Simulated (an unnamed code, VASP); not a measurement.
**Two plane-wave programs on TiSi6**

```
Ti Si
1.0
     4.88145    0.00000    0.00000
    -2.44072    4.22746    0.00000
     0.00000    0.00000    4.13632
Ti Si
1 6
Direct
  0.00000 0.00000 0.00000
  0.00000 0.33361 0.50000
  0.66639 0.66639 0.50000
  0.33361 0.00000 0.50000
  0.00000 0.66639 0.50000
  0.33361 0.33361 0.50000
  0.66639 0.00000 0.50000
```

Change from the starting cell: species swapped into the LiC6 type (P6/mmm, No. 191).

Alike in both runs: task relaxation of cell and atoms; functional PBE; k mesh 6 × 6 × 4; occupations gaussian, width 0.1 eV; no spin polarisation.

|  | VASP | unnamed code |
| --- | --- | --- |
| version | VASP 6.6.1 | unnamed code |
| potentials or method | VASP PAW PBE potentials, release 64 (Ti_sv, Si), cutoff 600 eV | scalar-relativistic, plane waves, PAW |
| valence electrons in the cell | 36 | 36 |

```csv
,VASP,unnamed code,unnamed code less VASP
"gap on the k mesh at the Fermi level, each at its own relaxed structure (eV)",none,none,-
relaxed volume (Å³/atom),17.38,20.12,+2.738
relaxed length of the cell vector where the two differ most in proportion (Å),2.750,3.551,+0.8010
```

A gap of «none» marks a metal or a gap that the smearing closes. One of these differences is far larger than is usual between the two programs; its cause wasn't traced.

The k mesh is coarse, so the values compare programs but aren't converged. Noted on VASP's run: the volume moved by over 15 %.

Time and hardware:

- unnamed code: 156 s of wall time on 1 thread of an Intel Xeon at 2.5 GHz (Skylake/Cascade Lake), started by `dft run input.yaml --threads 1 --pin off --max-ram 2560MiB --backend cpu --events-out ev --progress --plain --runs-dir out`.

Each run was timed once on a host shared with other jobs, which can slow it. The unnamed code's time covers its whole relaxation, of 15 steps. The unnamed code was a development build. These times show the scale of the cost.
